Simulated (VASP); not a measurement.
# Al3H (Fm-3m) in VASP: relaxation of cell and atoms with PBE

Aim: the relaxation of cell and atoms of Al3H with PBE.

Program: VASP 6.6.1. These are calculated values, not measurements. Logs are shortened: lines on timing, memory, paths and dates and some standing lists are left out, and cuts for length are marked.

### Step 1. The cell of the first run

The structure is cubic, space group Fm-3m (No. 225). Conventional cell: a = 6.179 Å, b = 6.179 Å, c = 6.179 Å, α = 90.00°, β = 90.00°, γ = 90.00°. Al (site symmetry m-3m) has 8 Al at 2.68 Å and 6 H at 3.09 Å within 3.5 Å. Al (site symmetry -43m) has 10 Al at 2.68 to 3.09 Å and 4 H at 2.68 Å within 3.5 Å. Within 3.5 Å of H (site symmetry m-3m) lie 14 Al at 2.68 to 3.09 Å.

The cell was generated, and may not be a known phase.

### Step 2. Relaxation of cell and atoms, PBE

INCAR

```
PREC = Accurate
ENCUT = 500
EDIFF = 1E-7
ISMEAR = 0
SIGMA = 0.1
LREAL = F
LASPH = T
NELM = 120
ALGO = Normal
ISIF = 3
LWAVE = F
LCHARG = F
GGA = PE
IBRION = 2
NSW = 100
EDIFFG = -0.01
GGA_COMPAT = F
NELMIN = 4
```

KPOINTS

```
Automatic mesh
0
Gamma
  14 14 14
```

POSCAR

```
Al3H
1.0
    0.0000000000      3.0892893637      3.0892893637
    3.0892893637      0.0000000000      3.0892893637
    3.0892893637      3.0892893637      0.0000000000
Al H
3 1
Direct
    0.5000000000      0.5000000000      0.5000000000
    0.2500000000      0.2500000000      0.2500000000
    0.7500000000      0.7500000000      0.7500000000
    0.0000000000      0.0000000000      0.0000000000
```

Potentials or basis: VASP PAW PBE potentials, release 64 (Al, H).

Launch:

```sh
$ cat potpaw_PBE.64/Al/POTCAR potpaw_PBE.64/H/POTCAR > POTCAR
$ mpirun -np 1 vasp_std > vasp.out
```

OUTCAR:

```text
PREC = Accurate
   ENCUT = 500
   EDIFF = 1E-7
   ISMEAR = 0
   LREAL = F
   LASPH = T
   NELM = 120
   ISIF = 3
   GGA = PE
   IBRION = 2
   NSW = 100
   EDIFFG = -0.01
   NELMIN = 4

 ion  position               nearest neighbor table
   1  0.500  0.500  0.500-   2 2.68   2 2.68   2 2.68   3 2.68   3 2.68   3 2.68   3 2.68   2 2.68

   2  0.250  0.250  0.250-   1 2.68   1 2.68   1 2.68   1 2.68   3 3.09   3 3.09   3 3.09   3 3.09
                             3 3.09   3 3.09
   3  0.750  0.750  0.750-   1 2.68   1 2.68   1 2.68   1 2.68   2 3.09   2 3.09   2 3.09   2 3.09
                             2 3.09   2 3.09
   4  0.000  0.000  0.000-

  LATTYP: Found a face centered cubic cell.
 ALAT       =     6.1785787274

  Lattice vectors:

 A1 = (   0.0000000000,   3.0892893637,   3.0892893637)
 A2 = (   3.0892893637,   0.0000000000,   3.0892893637)
 A3 = (   3.0892893637,   3.0892893637,   0.0000000000)

Analysis of symmetry for initial positions (statically):
=====================================================================
 Subroutine PRICEL returns:
 Original cell was already a primitive cell.

 Routine SETGRP: Setting up the symmetry group for a
 face centered cubic supercell.

 Subroutine GETGRP returns: Found 48 space group operations
 (whereof 48 operations were pure point group operations)
 out of a pool of 48 trial point group operations.

The static configuration has the point symmetry O_h .

Analysis of symmetry for dynamics (positions and initial velocities):
=====================================================================
 Subroutine PRICEL returns:
 Original cell was already a primitive cell.

 Routine SETGRP: Setting up the symmetry group for a
 face centered cubic supercell.

 Subroutine GETGRP returns: Found 48 space group operations
 (whereof 48 operations were pure point group operations)
 out of a pool of 48 trial point group operations.

The dynamic configuration has the point symmetry O_h .

 Subroutine INISYM returns: Found 48 space group operations
 (whereof 48 operations are pure point group operations),
 and found     1 'primitive' translations

----------------------------------------------------------------------------------------

                                     Primitive cell

  volume of cell :      58.9666

  direct lattice vectors                    reciprocal lattice vectors
     0.000000000  3.089289364  3.089289364    -0.161849520  0.161849520  0.161849520
     3.089289364  0.000000000  3.089289364     0.161849520 -0.161849520  0.161849520
     3.089289364  3.089289364  0.000000000     0.161849520  0.161849520 -0.161849520

  length of vectors
     4.368914916  4.368914916  4.368914916     0.280331591  0.280331591  0.280331591

  position of ions in fractional coordinates (direct lattice)
     0.500000000  0.500000000  0.500000000
     0.250000000  0.250000000  0.250000000
     0.750000000  0.750000000  0.750000000
     0.000000000  0.000000000  0.000000000

  ion indices of the primitive-cell ions
   primitive index   ion index
                 1           1
                 2           2
                 3           3
                 4           4

----------------------------------------------------------------------------------------

 KPOINTS: Automatic mesh

Automatic generation of k-mesh.
 Grid dimensions read from file:
 generate k-points for:   14   14   14

[... 71 lines left out ...]
   POTIM  = 0.5000    time-step for ionic-motion
   TEBEG  =    0.0;   TEEND  =   0.0 temperature during run
   PSTRESS=    0.0 pullay stress
   NELECT =      10.0000    total number of electrons
   NUPDOWN=      -1.0000    fix difference up-down
   EMIN   =  10.00;   EMAX   =-10.00  energy-range for DOS
   EFERMI =   0.00;   METHOD = LEGACY
   ISMEAR =     0;   SIGMA  =   0.10  broadening in eV -4-tet -1-fermi 0-gaus
   EFERMI_NEDOS =   21; number of points for ismear=-14 and -15
   IALGO  =     38    algorithm
   IMIX   =      4    mixing-type and parameters
     AMIX     =   0.40;   BMIX     =  1.00
     AMIX_MAG =   1.60;   BMIX_MAG =  1.00
  volume/ion in A,a.u.               =      14.74        99.48
  Fermi-wavevector in a.u.,A,eV,Ry     =   0.906163  1.712399 11.172166  0.821131
  Thomas-Fermi vector in A             =   2.029818
   LORBIT       =      0    0 simple, 1 ext, 2 COOP (PROOUT), +10 PAW based schemes
   GGA     = PE    functional components
   LHFCALC =     F    Hartree Fock is set to
   AEXX    =    0.0000 exact exchange contribution
   IVDW    =     0    specifies the selected vdW correction
   LEPSILON=     F    determine dielectric tensor
   LRPA    =     F    only Hartree local field effects (RPA)
 conjugate gradient relaxation of ions
 non-spin polarized calculation
 Gauss-broadening in eV      SIGMA  =   0.10
  energy-cutoff  :      500.00
  volume of cell :       58.97
 maximum number of plane-waves:      1524
   NGX = 15   NGY = 15   NGZ = 15

--------------------------------------- Ionic step        1  -------------------------------------------

 number of electron      10.0000001 magnetization

 Free energy of the ion-electron system (eV)
  ---------------------------------------------------
  ext. energy  EPLUGINS =         0.00000000
  ---------------------------------------------------
  free energy    TOTEN  =       -12.96009565 eV

  energy without entropy =      -12.95155257  energy(sigma->0) =      -12.95582411

------------------------ aborting loop because EDIFF is reached ----------------------------------------

  FORCE on cell =-STRESS in cart. coord.  units (eV):
  Direction    XX          YY          ZZ          XY          YZ          ZX
  --------------------------------------------------------------------------------------
  -------------------------------------------------------------------------------------
  Total       -0.1349197     -0.1349197     -0.1349197      0.0000000      0.0000000     -0.0000000
  in kB       -3.6658974     -3.6658974     -3.6658974      0.0000000      0.0000000     -0.0000000
  external PRESSURE =      -3.6658974 kB  Pullay stress =       0.0000000 kB

 VOLUME and BASIS-vectors are now :
 -----------------------------------------------------------------------------
  energy-cutoff  :      500.00
  volume of cell :       58.97
      direct lattice vectors                 reciprocal lattice vectors
     0.000000000  3.089289364  3.089289364    -0.161849520  0.161849520  0.161849520
     3.089289364  0.000000000  3.089289364     0.161849520 -0.161849520  0.161849520
     3.089289364  3.089289364  0.000000000     0.161849520  0.161849520 -0.161849520

 POSITION                                       TOTAL-FORCE (eV/Angst)
 -----------------------------------------------------------------------------------
      3.08929      3.08929      3.08929        -0.000000     -0.000000      0.000000
      1.54464      1.54464      1.54464         0.000000      0.000000      0.000000
      4.63393      4.63393      4.63393         0.000000     -0.000000     -0.000000
      0.00000      0.00000      0.00000        -0.000000     -0.000000      0.000000
 -----------------------------------------------------------------------------------
    total drift:                                0.000000      0.000000      0.000000

  FREE ENERGIE OF THE ION-ELECTRON SYSTEM (eV)
  ---------------------------------------------------
  free  energy   TOTEN  =       -12.9600956548 eV

  energy  without entropy=      -12.9515525675  energy(sigma->0) =      -12.95582411

--------------------------------------- Ionic step        2  -------------------------------------------

 number of electron      10.0000001 magnetization

 Free energy of the ion-electron system (eV)
  ---------------------------------------------------
  ext. energy  EPLUGINS =         0.00000000
  ---------------------------------------------------
  free energy    TOTEN  =       -12.96044716 eV

  energy without entropy =      -12.95196120  energy(sigma->0) =      -12.95620418

 E-fermi :   6.0009     XC(G=0):  -9.7992

 val. band max:        5.9992663851   @ k =  -0.2143   0.1429   0.0000
 cond. band min:       6.0087592315   @ k =   0.0000   0.0000   0.0000
 fundamental gap:      0.0094928464
 Fermi energy:         6.0008951257

 k-point     1 :       0.0000    0.0000    0.0000
  band No.  band energies     occupation
      1      -4.1668      2.00000
      2       6.0088      0.91145
      3       6.5078      0.00000
      4       6.5078      0.00000
      5       6.5078      0.00000
      6       6.9365      0.00000
      7       6.9365      0.00000
      8       6.9365      0.00000
      9       8.0899      0.00000
[... 265 lines left out ...]
 k-point    24 :       0.2857    0.1429    0.0000
  band No.  band energies     occupation
      1      -3.3057      2.00000
      2       2.5838      2.00000
      3       4.5820      2.00000
      4       4.5823      2.00000
      5       5.1337      2.00000
      6       6.4719      0.00000
      7       8.7223      0.00000
      8       9.0509      0.00000
      9       9.8462      0.00000

 [... further k-points ...]

------------------------ aborting loop because EDIFF is reached ----------------------------------------

  FORCE on cell =-STRESS in cart. coord.  units (eV):
  Direction    XX          YY          ZZ          XY          YZ          ZX
  --------------------------------------------------------------------------------------
  -------------------------------------------------------------------------------------
  Total       -0.0071742     -0.0071742     -0.0071742      0.0000000      0.0000000     -0.0000000
  in kB       -0.1958857     -0.1958857     -0.1958857      0.0000000      0.0000000     -0.0000000
  external PRESSURE =      -0.1958857 kB  Pullay stress =       0.0000000 kB

 VOLUME and BASIS-vectors are now :
 -----------------------------------------------------------------------------
  energy-cutoff  :      500.00
  volume of cell :       58.68
      direct lattice vectors                 reciprocal lattice vectors
     0.000000000  3.084262405  3.084262405    -0.162113314  0.162113314  0.162113314
     3.084262405  0.000000000  3.084262405     0.162113314 -0.162113314  0.162113314
     3.084262405  3.084262405 -0.000000000     0.162113314  0.162113314 -0.162113314

 POSITION                                       TOTAL-FORCE (eV/Angst)
 -----------------------------------------------------------------------------------
      3.08426      3.08426      3.08426         0.000000     -0.000000     -0.000000
      1.54213      1.54213      1.54213         0.000000      0.000000      0.000000
      4.62639      4.62639      4.62639        -0.000000     -0.000000     -0.000000
      3.08426      3.08426     -0.00000         0.000000     -0.000000      0.000000
 -----------------------------------------------------------------------------------
    total drift:                                0.000000      0.000000      0.000000

  FREE ENERGIE OF THE ION-ELECTRON SYSTEM (eV)
  ---------------------------------------------------
  free  energy   TOTEN  =       -12.9604471610 eV

  energy  without entropy=      -12.9519611990  energy(sigma->0) =      -12.95620418

 reached required accuracy - stopping structural energy minimisation
```

Run time: 48 s. Hardware: 1 thread of Intel Xeon 8481C, shared host; peak memory 0.2 GiB.

What came out:

- Free energy: -12.9604 eV
- Relaxed volume: 14.67 Å³/atom
- Relaxed cell: a = 4.362 Å, b = 4.362 Å, c = 4.362 Å, α = 60.00°, β = 60.00°, γ = 60.00°
- Space group after relaxing (to 0.1 Å): Fm-3m (No. 225)
- Energy gained by relaxing: 0.1 meV/atom
- Ionic steps: 2
- Pressure after relaxing: 0.0 GPa
- Band gap on the k mesh: zero (bands 5 and 6 overlap by 3.19 eV)

Step by step:
```tsv
step	energy change (eV)	largest force (eV/Å)	pressure (GPa)	volume (Å³)
1	0.0000	0.0000	-0.37	58.97
2	-0.0004	0.0000	-0.02	58.68
```

Final structure:
```
Al H
1.0
     0.00000    3.08426    3.08426
     3.08426    0.00000    3.08426
     3.08426    3.08426    0.00000
Al H
3 1
Direct
  0.50000 0.50000 0.50000
  0.25000 0.25000 0.25000
  0.75000 0.75000 0.75000
  0.00000 0.00000 0.00000
```
